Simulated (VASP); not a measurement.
Write the native input for VASP 6.6.1 that does the following.

- Task: single point
- Functional: PBE
- Potentials or basis: VASP PAW PBE potentials, release 64 (O, Hf_pv, C)
- Cutoff: 520 eV
- k mesh: 12 × 12 × 1
- Occupations: gaussian, width 0.04 eV
- Spin: no spin polarisation
- Dipole correction: yes
- Further INCAR settings: ALGO = Normal; EDIFF = 1e-06; NBANDS = 26; NELMDL = -8

The structure of Hf2CO2 lies in POSCAR:

```
Hf2CO2
1.0
    3.2901700926      0.0000000000      0.0000000000
   -1.6450850463      2.8493708830      0.0000000000
    0.0000000000      0.0000000000     25.9000000000
O Hf C
2 2 1
Direct
    0.3333333333      0.6666666667      0.5276547442
    0.6666666667      0.3333333333      0.7039684576
    0.6666666667      0.3333333333      0.5620657017
    0.3333333333      0.6666666667      0.6683966727
    0.0000000000      0.0000000000      0.6154953435
```

One way to write it, as run:

INCAR

```
PREC = Accurate
ENCUT = 520
EDIFF = 1E-6
ISMEAR = 0
SIGMA = 0.04
LREAL = F
LASPH = T
NELM = 120
ALGO = Normal
ISIF = 2
LWAVE = F
LCHARG = F
LDIPOL = T
IDIPOL = 3
DIPOL = 0.5 0.5 0.616
GGA = PE
NBANDS = 26
GGA_COMPAT = F
NELMDL = -8
```

KPOINTS

```
Automatic mesh
0
Gamma
  12 12 1
```

Potentials or basis: VASP PAW PBE potentials, release 64 (O, Hf_pv, C).

The run is started by

```console
$ cat potpaw_PBE.64/O/POTCAR potpaw_PBE.64/Hf_pv/POTCAR potpaw_PBE.64/C/POTCAR > POTCAR
$ mpirun -np 1 vasp_std > vasp.out
```

It gave:

* Largest force: 0.425 eV/Å
* Band gap on the k mesh: 1.08 eV (least direct gap 2.22 eV)

Caveat: spin-orbit coupling is left out, which moves the levels of the heavy elements.

Run time: 2.5 min on 1 thread of Intel(R) Xeon(R) Processor (Emerald Rapids), on a shared host, peak memory 0.4 GiB.
